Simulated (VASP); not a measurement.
A run of VASP 6.6.1 is set up as follows.

The input INCAR:

```
SYSTEM = LaS3
ALGO = Fast
EDIFF = 1E-6
EDIFFG = -0.01
ENCUT = 600
GGA = PE
IBRION = 2
ISIF = 3
ISMEAR = 0
LASPH = .True.
LCHARG = .False.
LREAL = .False.
LWAVE = .False.
NELM = 80
NSW = 100
PREC = Accurate
SIGMA = 0.1
```

KPOINTS

```
k-points
0
Gamma
  12 12 10
  0 0 0
```

File POSCAR:

```
LaS3
1.0
    4.9687582375      0.0000000000      0.0000000000
   -2.4843791188      4.3030708590      0.0000000000
    0.0000000000      0.0000000000      5.1569331758
La S
1 3
Direct
    0.0000000000      0.0000000000      0.5000000000
    0.3333333333      0.6666666667      0.0000000000
    0.6666666667      0.3333333333      0.0000000000
    0.0000000000      0.0000000000      0.0000000000
```

Potentials or basis: VASP PAW PBE potentials, release 64 (La, S).

The run is started by

```bash
$ cat potpaw_PBE.64/La/POTCAR potpaw_PBE.64/S/POTCAR > POTCAR
$ mpirun -np 1 vasp_std > vasp.out
```

Problem. What does it give for the space group after relaxing (to 0.1 Å)?

Solution. P6/mmm (No. 191).

Problem. What does it give for the relaxed cell?

Solution. a = 4.953 Å, b = 4.953 Å, c = 5.164 Å, α = 90.00°, β = 90.00°, γ = 120.00°.

Final structure:
```yaml
crystal:
  lattice:
    - [4.95348, 0.00000, 0.00000]
    - [-2.47674, 4.28984, 0.00000]
    - [0.00000, 0.00000, 5.16436]
  atoms:
    - { symbol: La, position: [0.00000, 0.00000, 0.50000] }
    - { symbol: S, position: [0.33333, 0.66667, 0.00000] }
    - { symbol: S, position: [0.66667, 0.33333, 0.00000] }
    - { symbol: S, position: [0.00000, 0.00000, 0.00000] }
```

Caveat: an odd number of electrons without spin polarisation forces a metal; a magnetic or distorted state may lie lower.

The PBE cell relaxation behind this (4 atoms in its input) took 40 min of wall time on one MPI rank of virtual AMD Turin. The host was shared, so the time is rough.
